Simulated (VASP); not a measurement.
Input of a VASP 6.6.1 run:

The input INCAR:

```
  PREC = Accurate
  ENCUT = 500
  EDIFF = 1E-6
  ISMEAR = 0
  SIGMA = 0.1
  LREAL = False
  LASPH = True
  NELM = 120
  ALGO = Normal
  ISIF = 2
  LWAVE = False
  LCHARG = False
  GGA = PE
  NBANDS = 81
  GGA_COMPAT = False
```

KPOINTS

```
regular mesh
0
Gamma
  3 3 3
```

Contents of POSCAR:

```
Ge
1.0
    3.0449927300      1.7580273700      5.2083397500
   -3.0449927300      1.7580273700      5.2083397500
    0.0000000000     -3.5160547500      5.2083397500
Ge
10
Direct
    0.7500000000      0.7500000000      0.7500000000
    0.2500000000      0.2500000000      0.2500000000
    0.0000000000      0.0000000000      0.0000000000
    0.5000000000      0.5000000000      0.5000000000
    0.1228158600      0.3771841400      0.7500000000
    0.7500000000      0.1228158600      0.3771841400
    0.3771841400      0.7500000000      0.1228158600
    0.2500000000      0.8771841400      0.6228158600
    0.8771841400      0.6228158600      0.2500000000
    0.6228158600      0.2500000000      0.8771841400
```

Potentials or basis: VASP PAW PBE potentials, release 64 (Ge_d).

Run with:

```console
$ cat potpaw_PBE.64/Ge_d/POTCAR > POTCAR
$ mpirun -np 1 vasp_std > vasp.out
```

Predict the pressure.

33.4 GPa.

What does it give for the band gap on the k mesh?

Zero (bands 70 and 71 overlap by 1.81 eV).

Estimate the largest force.

0.328 eV/Å.

Forces in eV/Å, atoms in the order of the input:
```
Ge   0.000  0.000  0.000
Ge   0.000  0.000  0.000
Ge   0.000  0.000  0.000
Ge   0.000  0.000  0.000
Ge   0.328  0.000  0.000
Ge  -0.164  0.284  0.000
Ge  -0.164 -0.284  0.000
Ge   0.164 -0.284  0.000
Ge  -0.328  0.000  0.000
Ge   0.164  0.284  0.000
```

Caveat: the k points lie up to 0.42 Å⁻¹ apart, too coarse for converged energies and pressures of a metal.

Timing: the PBE single point behind this (10 atoms in its input) took 3.2 min of wall time on one MPI rank of Intel Xeon 8481C. The host was shared with other jobs, which can slow a run.
